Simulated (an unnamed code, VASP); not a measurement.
**Zr: VASP beside the unnamed code**

```
Zr
1.0
    -1.74354    1.74354    1.74354
     1.74354   -1.74354    1.74354
     1.74354    1.74354   -1.74354
Zr
1
Direct
  0.00000 0.00000 0.00000
```

Alike in both runs: task single point; functional PBEsol; k mesh 16 × 16 × 16; occupations gaussian, width 0.1 eV; no spin polarisation.

```csv
,VASP,unnamed code
version,VASP 6.6.1,unnamed code
potentials or method,"VASP PAW PBE potentials, release 64 (Zr_sv)","scalar-relativistic, plane waves, PAW"
plane-wave cutoff (eV),500,420
valence electrons in the cell,12,12
```

The unnamed code gave:

| Quantity | Value |
| --- | --- |
| gap on the k mesh at the Fermi level (eV) | none |
| pressure (GPa) | 2.8 |

Question: Estimate VASP's values.

Answer: gap on the k mesh at the Fermi level (eV): none; pressure (GPa): 2.9.

VASP's potentials were made for PBE, not for PBEsol. A gap of «none» marks a metal or a gap that the smearing closes.

Run times:

|  | VASP | unnamed code |
| --- | --- | --- |
| wall time | not given | 4.2 s |
| run on | 1 core | 1 thread |
| processor | Intel Xeon 8259CL | not recorded |
| launch command | `mpirun -np 1 vasp_std > vasp.out` | `dft run input.yaml --threads 1 --pin off --max-ram 1331MiB --backend cpu --events-out ev --progress --plain --runs-dir out` |

Each run was timed once on a host shared with other jobs, which can slow it. A run may also have computed things that aren't shown. The unnamed code was a development build.
